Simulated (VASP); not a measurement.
# CoSi (P2_12_12_1) in VASP: single point with PBEsol

Aim: the single point of CoSi with PBEsol.

Program: VASP 6.6.1. These are calculated values, not measurements. Logs are shortened: lines on timing, memory, paths and dates and some standing lists are left out, and cuts for length are marked.

## (1) The cell of the first run

Symmetry: P2_12_12_1, No. 19, orthorhombic system. Conventional cell: a = 4.254 Å, b = 4.254 Å, c = 4.517 Å, α = 90.00°, β = 90.00°, γ = 90.00°. Within 3.0 Å of Co (site symmetry 1) lie 7 Si at 2.24 to 2.46 Å and 6 Co at 2.64 to 2.73 Å. Si (site symmetry 1) has 7 Co at 2.24 to 2.46 Å and 6 Si at 2.65 to 2.74 Å within 3.0 Å.

## (2) Single point, PBEsol (strain -0.030 along x and y, +0.030 along z)

INCAR reads:

```
SYSTEM = CoSi
PREC = Accurate
ENCUT = 520
EDIFF = 1E-6
ISMEAR = 0
SIGMA = 0.15
LREAL = .FALSE.
LASPH = .TRUE.
NELM = 80
ALGO = Normal
ISIF = 2
LWAVE = .FALSE.
LCHARG = .TRUE.
GGA = PS
LELF = .TRUE.
LVHAR = .TRUE.
NBANDS = 36
```

KPOINTS reads:

```
Automatic mesh
0
G
  10 10 10
  0 0 0
```

POSCAR reads:

```
CoSi
1.0
    4.2542507526      0.0000000000      0.0000000000
    0.0000000000      4.2542507526      0.0000000000
    0.0000000000      0.0000000000      4.5174002836
Co Si
4 4
Direct
    0.1456446764      0.1456446764      0.1456446764
    0.3543553236      0.8543553236      0.6456446764
    0.6456446764      0.3543553236      0.8543553236
    0.8543553236      0.6456446764      0.3543553236
    0.8433288500      0.8433288500      0.8433288500
    0.6566711500      0.1566711500      0.3433288500
    0.3433288500      0.6566711500      0.1566711500
    0.1566711500      0.3433288500      0.6566711500
```

Potentials or basis: VASP PAW PBE potentials, release 64 (Co, Si).

Started as:

```
$ cat potpaw_PBE.64/Co/POTCAR potpaw_PBE.64/Si/POTCAR > POTCAR
$ mpirun -np 1 vasp_std > vasp.out
```

OUTCAR:

```text
SYSTEM = CoSi
   PREC = Accurate
   ENCUT = 520
   EDIFF = 1E-6
   ISMEAR = 0
   LREAL = .FALSE.
   LASPH = .TRUE.
   NELM = 80
   ISIF = 2
   GGA = PS

 ion  position               nearest neighbor table
   1  0.146  0.146  0.146-   7 2.24   6 2.26   5 2.27   7 2.33   6 2.35   8 2.36   8 2.46   4 2.64
                             4 2.64   3 2.65   3 2.65   2 2.73   2 2.73
   2  0.354  0.854  0.646-   8 2.24   5 2.26   6 2.27   8 2.33   5 2.35   7 2.36   7 2.46   3 2.64
                             3 2.64   4 2.65   4 2.65   1 2.73   1 2.73
   3  0.646  0.354  0.854-   5 2.24   8 2.26   7 2.27   5 2.33   8 2.35   6 2.36   6 2.46   2 2.64
                             2 2.64   1 2.65   1 2.65   4 2.73   4 2.73
   4  0.854  0.646  0.354-   6 2.24   7 2.26   8 2.27   6 2.33   7 2.35   5 2.36   5 2.46   1 2.64
                             1 2.64   2 2.65   2 2.65   3 2.73   3 2.73
   5  0.843  0.843  0.843-   3 2.24   2 2.26   1 2.27   3 2.33   2 2.35   4 2.36   4 2.46   8 2.65
                             8 2.65   7 2.68   7 2.68   6 2.74   6 2.74
   6  0.657  0.157  0.343-   4 2.24   1 2.26   2 2.27   4 2.33   1 2.35   3 2.36   3 2.46   7 2.65
                             7 2.65   8 2.68   8 2.68   5 2.74   5 2.74
   7  0.343  0.657  0.157-   1 2.24   4 2.26   3 2.27   1 2.33   4 2.35   2 2.36   2 2.46   6 2.65
                             6 2.65   5 2.68   5 2.68   8 2.74   8 2.74
   8  0.157  0.343  0.657-   2 2.24   3 2.26   4 2.27   2 2.33   3 2.35   1 2.36   1 2.46   5 2.65
                             5 2.65   6 2.68   6 2.68   7 2.74   7 2.74

  LATTYP: Found a simple tetragonal cell.
 ALAT       =     4.2542507526
 C/A-ratio  =     1.0618556701

  Lattice vectors:

 A1 = (   4.2542507526,   0.0000000000,   0.0000000000)
 A2 = (   0.0000000000,   4.2542507526,   0.0000000000)
 A3 = (   0.0000000000,   0.0000000000,   4.5174002836)

Analysis of symmetry for initial positions (statically):
=====================================================================
 Subroutine PRICEL returns:
 Original cell was already a primitive cell.

 Routine SETGRP: Setting up the symmetry group for a
 simple tetragonal supercell.

 Subroutine GETGRP returns: Found  4 space group operations
 (whereof  1 operations were pure point group operations)
 out of a pool of 16 trial point group operations.

The static configuration has the point symmetry C_1 .
 The point group associated with its full space group is D_2 .

Analysis of symmetry for dynamics (positions and initial velocities):
=====================================================================
 Subroutine PRICEL returns:
 Original cell was already a primitive cell.

 Routine SETGRP: Setting up the symmetry group for a
 simple tetragonal supercell.

 Subroutine GETGRP returns: Found  4 space group operations
 (whereof  1 operations were pure point group operations)
 out of a pool of 16 trial point group operations.

The dynamic configuration has the point symmetry C_1 .
 The point group associated with its full space group is D_2 .

 Subroutine INISYM returns: Found  4 space group operations
 (whereof  1 operations are pure point group operations),
 and found     1 'primitive' translations

----------------------------------------------------------------------------------------

                                     Primitive cell

  volume of cell :      81.7588

  direct lattice vectors                    reciprocal lattice vectors
     4.254250753  0.000000000  0.000000000     0.235059017  0.000000000  0.000000000
     0.000000000  4.254250753  0.000000000     0.000000000  0.235059017  0.000000000
     0.000000000  0.000000000  4.517400284     0.000000000  0.000000000  0.221366259

  length of vectors
     4.254250753  4.254250753  4.517400284     0.235059017  0.235059017  0.221366259

  position of ions in fractional coordinates (direct lattice)
     0.145644676  0.145644676  0.145644676
     0.354355324  0.854355324  0.645644676
     0.645644676  0.354355324  0.854355324
     0.854355324  0.645644676  0.354355324
     0.843328850  0.843328850  0.843328850
     0.656671150  0.156671150  0.343328850
     0.343328850  0.656671150  0.156671150
     0.156671150  0.343328850  0.656671150

  ion indices of the primitive-cell ions
   primitive index   ion index
                 1           1
                 2           2
                 3           3
                 4           4
                 5           5
                 6           6
                 7           7
                 8           8

----------------------------------------------------------------------------------------

 KPOINTS: Automatic mesh

Automatic generation of k-mesh.
 Grid dimensions read from file:
 generate k-points for:   10   10   10

 Generating k-lattice:

  Cartesian coordinates                     Fractional coordinates (reciprocal lattice)
     0.023505902  0.000000000  0.000000000     0.100000000  0.000000000  0.000000000
     0.000000000  0.023505902  0.000000000     0.000000000  0.100000000  0.000000000
     0.000000000  0.000000000  0.022136626     0.000000000  0.000000000  0.100000000

  Length of vectors
     0.023505902  0.023505902  0.022136626

  Shift w.r.t. Gamma in fractional coordinates (k-lattice)
     0.000000000  0.000000000  0.000000000

 Subroutine IBZKPT returns following result:
 ===========================================

 Found    216 irreducible k-points:

 Following reciprocal coordinates:
            Coordinates               Weight
  0.000000  0.000000  0.000000      1.000000
  0.100000  0.000000  0.000000      2.000000
  0.000000  0.100000  0.000000      2.000000
  0.200000  0.000000  0.000000      2.000000
  0.000000  0.200000  0.000000      2.000000
  0.300000  0.000000  0.000000      2.000000
[... 16 lines left out ...]
 -0.200000  0.300000  0.000000      4.000000
  0.400000  0.200000  0.000000      4.000000
 [... further k-points ...]
   k-points           NKPTS =    216   k-points in BZ     NKDIM =    216   number of bands    NBANDS=     36
   number of dos      NEDOS =    301   number of ions     NIONS =      8
   total plane-waves  NPLWV =  36864
   dimension x,y,z NGX =    32 NGY =   32 NGZ =   36
   dimension x,y,z NGXF=    64 NGYF=   64 NGZF=   72
   ions per type =               4   4
   NGX,Y,Z   is equivalent  to a cutoff of  12.50, 12.50, 13.25 a.u.
   NGXF,Y,Z  is equivalent  to a cutoff of  25.01, 25.01, 26.50 a.u.
 SYSTEM =  CoSi
   PREC   = accura    normal or accurate (medium, high low for compatibility)
   ISTART =      0    job   : 0-new  1-cont  2-samecut
   ICHARG =      2    charge: 1-file 2-atom 10-const
   ISPIN  =      1    spin polarized calculation?
   LNONCOLLINEAR =      F non collinear calculations
   LSORBIT =      F    spin-orbit coupling
   LASPH  =      T    aspherical Exc in radial PAW
   ENCUT  =  520.0 eV  38.22 Ry    6.18 a.u.   7.91  7.91  8.40*2*pi/ulx,y,z
   NELM   =     80;   NELMIN=  2; NELMDL= -5     # of ELM steps
   EDIFF  = 0.1E-05   stopping-criterion for ELM
   LREAL  =      F    real-space projection
   EDIFFG = 0.1E-04   stopping-criterion for IOM
   NSW    =      0    number of steps for IOM
   IBRION =     -1    ionic relax: 0-MD 1-quasi-New 2-CG
   NFREE  =      0    steps in history (QN), initial steepest desc. (CG)
   ISIF   =      2    stress and relaxation
   ISYM   =      2    0-nonsym 1-usesym 2-fastsym
   POTIM  = 0.5000    time-step for ionic-motion
   TEBEG  =    0.0;   TEEND  =   0.0 temperature during run
   PSTRESS=    0.0 pullay stress
   NELECT =      52.0000    total number of electrons
   NUPDOWN=      -1.0000    fix difference up-down
   EMIN   =  10.00;   EMAX   =-10.00  energy-range for DOS
   EFERMI =   0.00;   METHOD = LEGACY
   ISMEAR =     0;   SIGMA  =   0.15  broadening in eV -4-tet -1-fermi 0-gaus
   EFERMI_NEDOS =   21; number of points for ismear=-14 and -15
   IALGO  =     38    algorithm
   IMIX   =      4    mixing-type and parameters
     AMIX     =   0.40;   BMIX     =  1.00
     AMIX_MAG =   1.60;   BMIX_MAG =  1.00
  volume/ion in A,a.u.               =      10.22        68.97
  Fermi-wavevector in a.u.,A,eV,Ry     =   1.407876  2.660500 26.968304  1.982114
  Thomas-Fermi vector in A             =   2.530091
   LORBIT       =      0    0 simple, 1 ext, 2 COOP (PROOUT), +10 PAW based schemes
   GGA     = PS    functional components
   LHFCALC =     F    Hartree Fock is set to
   AEXX    =    0.0000 exact exchange contribution
   IVDW    =     0    specifies the selected vdW correction
   LEPSILON=     F    determine dielectric tensor
   LRPA    =     F    only Hartree local field effects (RPA)
 non-spin polarized calculation
 Gauss-broadening in eV      SIGMA  =   0.15
  energy-cutoff  :      520.00
  volume of cell :       81.76
 maximum number of plane-waves:      2224
   NGX = 15   NGY = 15   NGZ = 17

 number of electron      52.0000029 magnetization

 Free energy of the ion-electron system (eV)
  ---------------------------------------------------
  ext. energy  EPLUGINS =         0.00000000
  ---------------------------------------------------
  free energy    TOTEN  =       -59.59474443 eV

  energy without entropy =      -59.57918554  energy(sigma->0) =      -59.58696499

 E-fermi :  13.0024     XC(G=0): -13.2883

 val. band max:       13.0022906265   @ k =  -0.4000   0.5000   0.4000
 cond. band min:      13.0193762992   @ k =   0.5000   0.4000   0.4000
 fundamental gap:      0.0170856727
 Fermi energy:        13.0024173339

 k-point     1 :       0.0000    0.0000    0.0000
  band No.  band energies     occupation
      1      -1.2218      2.00000
      2       4.2405      2.00000
      3       4.4253      2.00000
      4       4.7788      2.00000
      5       7.0600      2.00000
      6       7.2224      2.00000
[... 28 lines left out ...]
     35      16.8467      0.00000
     36      18.1096      0.00000
[... 866 lines left out ...]
      6       6.9058      2.00000
[... 28 lines left out ...]
     35      17.8830      0.00000
     36      19.8643      0.00000

 [... further k-points ...]

------------------------ aborting loop because EDIFF is reached ----------------------------------------

  FORCE on cell =-STRESS in cart. coord.  units (eV):
  Direction    XX          YY          ZZ          XY          YZ          ZX
  --------------------------------------------------------------------------------------
  -------------------------------------------------------------------------------------
  Total        7.4376579      7.7428799     -0.5886181      0.0000000      0.0000000      0.0000000
  in kB      145.7511668    151.7324111    -11.5347844      0.0000000      0.0000000      0.0000000
  external PRESSURE =      95.3162645 kB  Pullay stress =       0.0000000 kB

 VOLUME and BASIS-vectors are now :
 -----------------------------------------------------------------------------
  energy-cutoff  :      520.00
  volume of cell :       81.76
      direct lattice vectors                 reciprocal lattice vectors
     4.254250753  0.000000000  0.000000000     0.235059017  0.000000000  0.000000000
     0.000000000  4.254250753  0.000000000     0.000000000  0.235059017  0.000000000
     0.000000000  0.000000000  4.517400284     0.000000000  0.000000000  0.221366259

 POSITION                                       TOTAL-FORCE (eV/Angst)
 -----------------------------------------------------------------------------------
      0.61961      0.61961      0.65794         0.072129      0.074543     -0.064947
      1.50752      3.63464      2.91664        -0.072129     -0.074543     -0.064947
      2.74673      1.50752      3.85946         0.072129     -0.074543      0.064947
      3.63464      2.74673      1.60076        -0.072129      0.074543      0.064947
      3.58773      3.58773      3.80965         0.136855      0.061610     -0.039623
      2.79364      0.66652      1.55095        -0.136855     -0.061610     -0.039623
      1.46061      2.79364      0.70775         0.136855     -0.061610      0.039623
      0.66652      1.46061      2.96645        -0.136855      0.061610      0.039623
 -----------------------------------------------------------------------------------
    total drift:                                0.000000      0.000000      0.000000

  FREE ENERGIE OF THE ION-ELECTRON SYSTEM (eV)
  ---------------------------------------------------
  free  energy   TOTEN  =       -59.5947444332 eV

  energy  without entropy=      -59.5791855400  energy(sigma->0) =      -59.58696499
```

It took 10 min on 1 thread of Intel Xeon 8259CL, shared host; peak memory 0.54 GiB.

What came out:

```
Free energy            : -59.5947 eV
Pressure               : 9.5 GPa
Largest force          : 0.155 eV/Å
Band gap on the k mesh : zero (bands 26 and 27 overlap by 0.25 eV)
```

Forces in eV/Å, atoms in the order of the input:
```
Co   0.072  0.075 -0.065
Co  -0.072 -0.075 -0.065
Co   0.072 -0.075  0.065
Co  -0.072  0.075  0.065
Si   0.137  0.062 -0.040
Si  -0.137 -0.062 -0.040
Si   0.137 -0.062  0.040
Si  -0.137  0.062  0.040
```

Levels at points of the mesh, in eV from the Fermi level:
```csv
k point,band 23,band 24,band 25,band 26,band 27,band 28,band 29,band 30
"(0.00, 0.00, 0.00)",-0.88,-0.84,-0.07,-0.06,-0.01,2.73,2.80,2.80
"(0.50, 0.00, 0.00)",-0.78,-0.78,-0.58,-0.58,1.17,1.17,1.47,1.47
"(0.00, 0.50, 0.00)",-0.79,-0.79,-0.58,-0.58,0.86,0.86,1.78,1.78
"(0.50, 0.50, 0.00)",-1.28,-1.28,-0.10,-0.10,0.48,0.48,2.07,2.07
"(0.00, 0.00, 0.50)",-0.66,-0.66,-0.52,-0.52,1.10,1.10,1.82,1.82
"(0.50, 0.00, 0.50)",-1.06,-1.06,-0.08,-0.08,0.73,0.73,2.29,2.29
"(0.00, 0.50, 0.50)",-1.06,-1.06,-0.05,-0.05,0.68,0.68,2.35,2.35
"(0.50, 0.50, 0.50)",-1.35,-1.35,-0.28,-0.28,-0.28,-0.28,5.46,5.46
```

Caveat: the cell differs from its parent crystal (strain -0.030 along x and y, +0.030 along z); the cell stands under pressure; the PAW data sets were made with another functional, which shifts forces and pressure a little; the run has no spin polarisation.
